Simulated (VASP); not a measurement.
# FeSi2 (P4/mmm) in VASP: single point with PBEsol

Aim: the single point of FeSi2 with PBEsol.

Program: VASP 6.6.1. These are calculated values, not measurements. Logs are shortened: lines on timing, memory, paths and dates and some standing lists are left out, and cuts for length are marked.

### 1 The cell of the first run

It takes space group P4/mmm (No. 123, tetragonal). The conventional cell has a = 2.676 Å, b = 2.676 Å, c = 5.106 Å, α = 90.00°, β = 90.00°, γ = 90.00°. Fe (site symmetry 4/mmm) has 8 Si at 2.35 Å and 4 Fe at 2.68 Å within 3.1 Å. Si (site symmetry 4mm) has 6 Si at 2.33 to 2.78 Å and 4 Fe at 2.35 Å within 3.1 Å.

### 2 Single point, PBEsol

The input, POSCAR:

```
FeSi2
1.0
    2.6762815729      0.0000000000      0.0000000000
    0.0000000000      2.6762815729      0.0000000000
    0.0000000000      0.0000000000      5.1063623720
Fe Si
1 2
Direct
    0.0000000000      0.0000000000      0.0000000000
    0.5000000000      0.5000000000      0.2719321965
    0.5000000000      0.5000000000      0.7280678035
```

The input, INCAR.step1:

```
ALGO = Normal
EDIFF = 1E-6
ENCUT = 520
GGA = PS
GGA_COMPAT = F
ISIF = 2
ISMEAR = 0
LASPH = T
LCHARG = T
LMAXMIX = 4
LORBIT = 11
LREAL = F
LWAVE = F
NBANDS = 15
NEDOS = 2001
NELM = 120
PREC = Accurate
SIGMA = 0.1
```

The input, KPOINTS.step1:

```
k-points
0
Gamma
  16 16 8
```

The input, INCAR.step2:

```
ALGO = Normal
EDIFF = 1E-6
ENCUT = 520
GGA = PS
GGA_COMPAT = F
ICHARG = 11
ISIF = 2
ISMEAR = -5
LASPH = T
LCHARG = F
LMAXMIX = 4
LORBIT = 11
LREAL = F
LWAVE = F
NBANDS = 15
NEDOS = 2001
NELM = 120
PREC = Accurate
SIGMA = 0.1
```

The input, KPOINTS.step2:

```
k-points
0
Gamma
  24 24 12
```

Potentials or basis: VASP PAW PBE potentials, release 64 (Fe, Si).

Launch:

```
$ cat potpaw_PBE.64/Fe/POTCAR potpaw_PBE.64/Si/POTCAR > POTCAR
$ cp INCAR.step1 INCAR
$ cp KPOINTS.step1 KPOINTS
$ mpirun -np 1 vasp_std > vasp.out
$ cp INCAR.step2 INCAR
$ cp KPOINTS.step2 KPOINTS
$ mpirun -np 1 vasp_std > vasp.out
```

OUTCAR:

```text
EDIFF = 1E-6
   ENCUT = 520
   GGA = PS
   ICHARG = 11
   ISIF = 2
   ISMEAR = -5
   LASPH = T
   LORBIT = 11
   LREAL = F
   NELM = 120
   PREC = Accurate

 ion  position               nearest neighbor table
   1  0.000  0.000  0.000-   2 2.35   3 2.35   2 2.35   3 2.35   2 2.35   3 2.35   2 2.35   3 2.35

   2  0.500  0.500  0.272-   3 2.33   1 2.35   1 2.35   1 2.35   1 2.35   3 2.78
   3  0.500  0.500  0.728-   2 2.33   1 2.35   1 2.35   1 2.35   1 2.35   2 2.78

  LATTYP: Found a simple tetragonal cell.
 ALAT       =     2.6762815729
 C/A-ratio  =     1.9080064010

  Lattice vectors:

 A1 = (   2.6762815729,   0.0000000000,   0.0000000000)
 A2 = (   0.0000000000,   2.6762815729,   0.0000000000)
 A3 = (   0.0000000000,   0.0000000000,   5.1063623720)

Analysis of symmetry for initial positions (statically):
=====================================================================
 Subroutine PRICEL returns:
 Original cell was already a primitive cell.

 Routine SETGRP: Setting up the symmetry group for a
 simple tetragonal supercell.

 Subroutine GETGRP returns: Found 16 space group operations
 (whereof 16 operations were pure point group operations)
 out of a pool of 16 trial point group operations.

The static configuration has the point symmetry D_4h.

Analysis of symmetry for dynamics (positions and initial velocities):
=====================================================================
 Subroutine PRICEL returns:
 Original cell was already a primitive cell.

 Routine SETGRP: Setting up the symmetry group for a
 simple tetragonal supercell.

 Subroutine GETGRP returns: Found 16 space group operations
 (whereof 16 operations were pure point group operations)
 out of a pool of 16 trial point group operations.

The dynamic configuration has the point symmetry D_4h.

 Subroutine INISYM returns: Found 16 space group operations
 (whereof 16 operations are pure point group operations),
 and found     1 'primitive' translations

----------------------------------------------------------------------------------------

                                     Primitive cell

  volume of cell :      36.5742

  direct lattice vectors                    reciprocal lattice vectors
     2.676281573  0.000000000  0.000000000     0.373652761  0.000000000  0.000000000
     0.000000000  2.676281573  0.000000000     0.000000000  0.373652761  0.000000000
     0.000000000  0.000000000  5.106362372     0.000000000  0.000000000  0.195834124

  length of vectors
     2.676281573  2.676281573  5.106362372     0.373652761  0.373652761  0.195834124

  position of ions in fractional coordinates (direct lattice)
     0.000000000  0.000000000  0.000000000
     0.500000000  0.500000000  0.271932197
     0.500000000  0.500000000  0.728067803

  ion indices of the primitive-cell ions
   primitive index   ion index
                 1           1
                 2           2
                 3           3

----------------------------------------------------------------------------------------

 KPOINTS: k-points

Automatic generation of k-mesh.
 Grid dimensions read from file:
 generate k-points for:   24   24   12

 Generating k-lattice:

  Cartesian coordinates                     Fractional coordinates (reciprocal lattice)
     0.015568865  0.000000000  0.000000000     0.041666667  0.000000000  0.000000000
     0.000000000  0.015568865  0.000000000     0.000000000  0.041666667  0.000000000
     0.000000000  0.000000000  0.016319510     0.000000000  0.000000000  0.083333333

  Length of vectors
     0.015568865  0.015568865  0.016319510

  Shift w.r.t. Gamma in fractional coordinates (k-lattice)
     0.000000000  0.000000000  0.000000000

 TETIRR: Found  10368 inequivalent tetrahedra from    41472

 Subroutine IBZKPT returns following result:
 ===========================================

 Found    637 irreducible k-points:

 Following reciprocal coordinates:
            Coordinates               Weight
  0.000000  0.000000  0.000000      1.000000
  0.041667  0.000000  0.000000      4.000000
  0.083333  0.000000  0.000000      4.000000
  0.125000  0.000000  0.000000      4.000000
  0.166667  0.000000  0.000000      4.000000
  0.208333  0.000000  0.000000      4.000000
[... 16 lines left out ...]
  0.416667  0.041667  0.000000      8.000000
  0.458333  0.041667  0.000000      8.000000
 [... further k-points ...]
   k-points           NKPTS =    637   k-points in BZ     NKDIM =    637   number of bands    NBANDS=     15
   number of dos      NEDOS =   2001   number of ions     NIONS =      3
   total plane-waves  NPLWV =  16000
   dimension x,y,z NGX =    20 NGY =   20 NGZ =   40
   dimension x,y,z NGXF=    40 NGYF=   40 NGZF=   80
   ions per type =               1   2
   NGX,Y,Z   is equivalent  to a cutoff of  12.42, 12.42, 13.02 a.u.
   NGXF,Y,Z  is equivalent  to a cutoff of  24.85, 24.85, 26.05 a.u.
 SYSTEM =  unknown system
   PREC   = accura    normal or accurate (medium, high low for compatibility)
   ISTART =      0    job   : 0-new  1-cont  2-samecut
   ICHARG =     11    charge: 1-file 2-atom 10-const
   ISPIN  =      1    spin polarized calculation?
   LNONCOLLINEAR =      F non collinear calculations
   LSORBIT =      F    spin-orbit coupling
   LASPH  =      T    aspherical Exc in radial PAW
   ENCUT  =  520.0 eV  38.22 Ry    6.18 a.u.   4.98  4.98  9.49*2*pi/ulx,y,z
   NELM   =    120;   NELMIN=  2; NELMDL=  0     # of ELM steps
   EDIFF  = 0.1E-05   stopping-criterion for ELM
   LREAL  =      F    real-space projection
   EDIFFG = 0.1E-04   stopping-criterion for IOM
   NSW    =      0    number of steps for IOM
   IBRION =     -1    ionic relax: 0-MD 1-quasi-New 2-CG
   NFREE  =      0    steps in history (QN), initial steepest desc. (CG)
   ISIF   =      2    stress and relaxation
   ISYM   =      2    0-nonsym 1-usesym 2-fastsym
   POTIM  = 0.5000    time-step for ionic-motion
   TEBEG  =    0.0;   TEEND  =   0.0 temperature during run
   PSTRESS=    0.0 pullay stress
   NELECT =      16.0000    total number of electrons
   NUPDOWN=      -1.0000    fix difference up-down
   EMIN   =  10.00;   EMAX   =-10.00  energy-range for DOS
   EFERMI =   0.00;   METHOD = LEGACY
   ISMEAR =    -5;   SIGMA  =   0.10  broadening in eV -4-tet -1-fermi 0-gaus
   EFERMI_NEDOS =   21; number of points for ismear=-14 and -15
   IALGO  =     38    algorithm
   IMIX   =      4    mixing-type and parameters
     AMIX     =   0.40;   BMIX     =  1.00
     AMIX_MAG =   1.60;   BMIX_MAG =  1.00
  volume/ion in A,a.u.               =      12.19        82.27
  Fermi-wavevector in a.u.,A,eV,Ry     =   1.242767  2.348489 21.013791  1.544470
  Thomas-Fermi vector in A             =   2.377107
   LORBIT       =     11    0 simple, 1 ext, 2 COOP (PROOUT), +10 PAW based schemes
   GGA     = PS    functional components
   LHFCALC =     F    Hartree Fock is set to
   AEXX    =    0.0000 exact exchange contribution
   IVDW    =     0    specifies the selected vdW correction
   LEPSILON=     F    determine dielectric tensor
   LRPA    =     F    only Hartree local field effects (RPA)
 non-spin polarized calculation
 Fermi weights with tetrahedron method with Bloechl corrections
  energy-cutoff  :      520.00
  volume of cell :       36.57
 maximum number of plane-waves:      1008
 NGX is ok and might be reduce to    20

 number of electron      16.0000001 magnetization

 Free energy of the ion-electron system (eV)
  ---------------------------------------------------
  ext. energy  EPLUGINS =         0.00000000
  ---------------------------------------------------
  free energy    TOTEN  =       -21.95154313 eV

  energy without entropy =      -21.95154313  energy(sigma->0) =      -21.95154313

 E-fermi :  10.0800     XC(G=0): -12.1260

 val. band max:       10.0814566917   @ k =   0.4583   0.4167   0.1667
 cond. band min:      10.0030977933   @ k =   0.3750   0.3750   0.2500
 fundamental gap:     -0.0783588984
 Fermi energy:        10.0800079663

 k-point     1 :       0.0000    0.0000    0.0000
  band No.  band energies     occupation
      1      -3.9828      2.00000
      2       0.8390      2.00000
      3       2.0046      2.00000
      4       6.4243      2.00000
      5       8.3678      2.00000
      6       8.5325      2.00000
      7       8.5325      2.00000
      8       9.4201      2.00000
      9      14.6640      0.00000
     10      14.6640      0.00000
     11      16.6206      0.00000
     12      17.1929      0.00000
     13      18.0776      0.00000
     14      18.2471      0.00000
     15      19.7552      0.00000

 k-point     2 :       0.0417    0.0000    0.0000
  band No.  band energies     occupation
      1      -3.9472      2.00000
      2       0.8640      2.00000
      3       2.0389      2.00000
      4       6.4248      2.00000
      5       8.3667      2.00000
      6       8.5005      2.00000
      7       8.5392      2.00000
      8       9.3870      2.00000
      9      14.2051      0.00000
     10      14.7144      0.00000
     11      16.6628      0.00000
     12      17.4661      0.00000
     13      17.8681      0.00000
     14      18.2540      0.00000
     15      19.7661      0.00000
[... 365 lines left out ...]
      3       2.9646      2.00000
      4       4.9798      2.00000
      5       6.4448      2.00000
      6       7.2425      2.00000
      7       8.0443      2.00000
      8       8.9532      2.00000
      9      10.1226      0.00000
     10      11.8291      0.00000
     11      12.7438      0.00000
     12      17.0594      0.00000
     13      18.9949      0.00000
     14      19.7163      0.00000
     15      20.5404      0.00000

 k-point    24 :       0.4583    0.0417    0.0000
  band No.  band energies     occupation
      1      -0.1515      2.00000
      2       2.3331      2.00000
      3       2.9954      2.00000
      4       5.3717      2.00000
      5       6.2670      2.00000
      6       6.9885      2.00000
      7       7.9969      2.00000
      8       8.9777      2.00000
      9      10.1436      0.00000
     10      11.6207      0.00000
     11      12.4531      0.00000
     12      17.2443      0.00000
     13      19.2295      0.00000
     14      19.9396      0.00000
     15      20.8219      0.00000

 [... further k-points ...]

------------------------ aborting loop because EDIFF is reached ----------------------------------------

  FORCE on cell =-STRESS in cart. coord.  units (eV):
  Direction    XX          YY          ZZ          XY          YZ          ZX
  --------------------------------------------------------------------------------------
  -------------------------------------------------------------------------------------
  Total        0.1567973      0.1567973      0.1821487      0.0000000     -0.0000000     -0.0000000
  in kB        6.8686903      6.8686903      7.9792363      0.0000000     -0.0000000     -0.0000000
  external PRESSURE =       7.2388723 kB  Pullay stress =       0.0000000 kB

 VOLUME and BASIS-vectors are now :
 -----------------------------------------------------------------------------
  energy-cutoff  :      520.00
  volume of cell :       36.57
      direct lattice vectors                 reciprocal lattice vectors
     2.676281573  0.000000000  0.000000000     0.373652761  0.000000000  0.000000000
     0.000000000  2.676281573  0.000000000     0.000000000  0.373652761  0.000000000
     0.000000000  0.000000000  5.106362372     0.000000000  0.000000000  0.195834124

 POSITION                                       TOTAL-FORCE (eV/Angst)
 -----------------------------------------------------------------------------------
      0.00000      0.00000      0.00000         0.000000      0.000000      0.000000
      1.33814      1.33814      1.38858        -0.000000      0.000000      0.004684
      1.33814      1.33814      3.71778         0.000000     -0.000000     -0.004684
 -----------------------------------------------------------------------------------
    total drift:                                0.000000      0.000000     -0.000000

  FREE ENERGIE OF THE ION-ELECTRON SYSTEM (eV)
  ---------------------------------------------------
  free  energy   TOTEN  =       -21.9515431261 eV

  energy  without entropy=      -21.9515431261  energy(sigma->0) =      -21.95154313

 total charge

# of ion       s       p       d       tot
------------------------------------------
    1        0.470   0.710   6.714   7.894
    2        0.733   0.900   0.000   1.634
    3        0.733   0.900   0.000   1.634
--------------------------------------------------
tot          1.937   2.510   6.714  11.161
```

It took 2.1 min on 1 thread of Intel Xeon 6975P-C (Granite Rapids), shared host; peak memory 0.45 GiB.

Results:

```yaml
Valence_electrons_inside_the_program's_atomic_spheres: Fe 7.89; Si 1.63
```

Levels at points of the mesh, in eV from the Fermi level:
```tsv
k point	band 5	band 6	band 7	band 8	band 9	band 10	band 11	band 12
(0.00, 0.00, 0.00)	-1.71	-1.55	-1.55	-0.66	4.58	4.58	6.54	7.11
(0.50, 0.00, 0.00)	-3.86	-3.25	-2.12	-1.13	0.07	1.47	2.27	7.93
(0.50, 0.50, 0.00)	-4.50	-3.30	-2.32	0.15	0.52	2.57	2.93	2.93
(0.00, 0.00, 0.50)	-2.42	-1.59	-1.59	-0.66	2.51	5.76	5.76	6.33
(0.50, 0.00, 0.50)	-3.24	-2.50	-2.11	-1.14	0.58	2.38	4.87	4.88
(0.50, 0.50, 0.50)	-3.32	-3.32	-1.85	0.15	0.33	0.33	1.08	2.89
```

Caveat: the PAW data sets were made with another functional, which shifts forces and pressure a little; the run has no spin polarisation; tetrahedron occupations give inexact forces and stress in metals. Spin polarisation is off, so any magnetic state and its effect on volume and gap are missing.
